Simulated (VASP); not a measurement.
A run of VASP 6.6.1 is set up as follows.

File INCAR:

```
SYSTEM = Al30Si
ALGO = Normal ; EDIFF = 1E-6
ENCUT = 520 ; GGA = PE
ISIF = 2 ; ISMEAR = 0
IVDW = 12 ; LASPH = .TRUE.
LCHARG = .TRUE. ; LELF = .TRUE.
LREAL = Auto ; LVHAR = .TRUE.
LWAVE = .FALSE. ; NBANDS = 68
NELM = 60 ; PREC = Accurate
SIGMA = 0.15
```

KPOINTS

```
k-points
0
G
  3 3 3
  0 0 0
```

POSCAR

```
Al30Si
1.0
    8.1000000000      0.0000000000      0.0000000000
    0.0000000000      8.1000000000      0.0000000000
    0.0000000000      0.0000000000      8.1000000000
Al Si
30 1
Direct
    0.5017209877     -0.0001650617      0.0022295062
    0.7500000000      0.2477246914      0.0022753086
   -0.0017209877     -0.0001650617      0.0022295062
    0.2500000000      0.2497633333      0.0002366667
    0.4990090123      0.5004449383     -0.0003544444
    0.7500000000      0.7520623457      0.0007108642
    0.2500000000      0.0000971605      0.2499028395
    0.5017209877      0.2477704938      0.2501650617
    0.7500000000      0.5004788889      0.2517204938
    0.5058951852     -0.0017050617      0.4972690123
    0.7500000000      0.2492891358      0.4979376543
    0.7500000000     -0.0017204938      0.7495211111
    0.0009909877      0.5004449383     -0.0003544444
    0.2500000000      0.7495377778     -0.0004206173
   -0.0017209877      0.2477704938      0.2501650617
    0.2500000000      0.5001253086      0.2498339506
    0.5058951852      0.7527309877      0.2517050617
   -0.0058951852     -0.0017050617      0.4972690123
    0.2500000000      0.2504206173      0.5004622222
    0.5004524691      0.5013124691      0.5005033333
    0.2500000000      0.0001660494      0.7498746914
    0.4990090123      0.2503544444      0.7495550617
    0.7500000000      0.5017460494      0.7482539506
   -0.0058951852      0.7527309877      0.2517050617
   -0.0004524691      0.5013124691      0.5005033333
    0.2500000000      0.7495986420      0.5004013580
    0.0009909877      0.2503544444      0.7495550617
    0.2500000000      0.5006364198      0.7493635802
    0.5004524691      0.7494966667      0.7486875309
   -0.0004524691      0.7494966667      0.7486875309
    0.7500000000     -0.2504055556      0.5004055556
```

Potentials or basis: VASP PAW PBE potentials, release 64 (Al, Si).

Run with:

```console
$ cat potpaw_PBE.64/Al/POTCAR potpaw_PBE.64/Si/POTCAR > POTCAR
$ mpirun -np 1 vasp_std > vasp.out
```

Question: Predict the band gap on the k mesh.

Answer: Zero (bands 47 and 48 overlap by 0.31 eV).

Question: What does it give for the largest force?

Answer: 0.007 eV/Å.

Question: What does it give for the dispersion energy per atom?

Answer: -0.324 eV.

Forces on the atoms (eV/Å):
```
Al   0.000  0.000  0.004
Al   0.000 -0.005  0.005
Al   0.000  0.000  0.004
Al   0.000  0.000  0.000
Al  -0.005  0.003 -0.002
Al   0.000  0.003 -0.003
Al   0.000 -0.003  0.003
Al   0.000 -0.004  0.000
Al   0.000 -0.006  0.005
Al   0.005  0.000  0.000
Al   0.000  0.003 -0.003
Al   0.000 -0.005  0.006
Al   0.005  0.003 -0.002
Al   0.000 -0.005 -0.001
Al   0.000 -0.004  0.000
Al   0.000  0.001  0.000
Al   0.005  0.000  0.000
Al  -0.005  0.000  0.000
Al   0.000  0.001  0.005
Al  -0.002  0.005  0.002
Al   0.000  0.000 -0.001
Al  -0.005  0.002 -0.003
Al   0.000  0.004 -0.004
Al  -0.005  0.000  0.000
Al   0.002  0.005  0.002
Al   0.000 -0.002  0.002
Al   0.005  0.002 -0.003
Al   0.000  0.004 -0.004
Al  -0.002 -0.002 -0.005
Al   0.002 -0.002 -0.005
Si   0.000  0.005 -0.005
```

Timing: the PBE+D3(BJ) single point behind this (31 atoms in its input) took 3.4 min (wall time) on one MPI rank of Intel Xeon 6975P-C (Granite Rapids). The host was shared, so the time is rough.
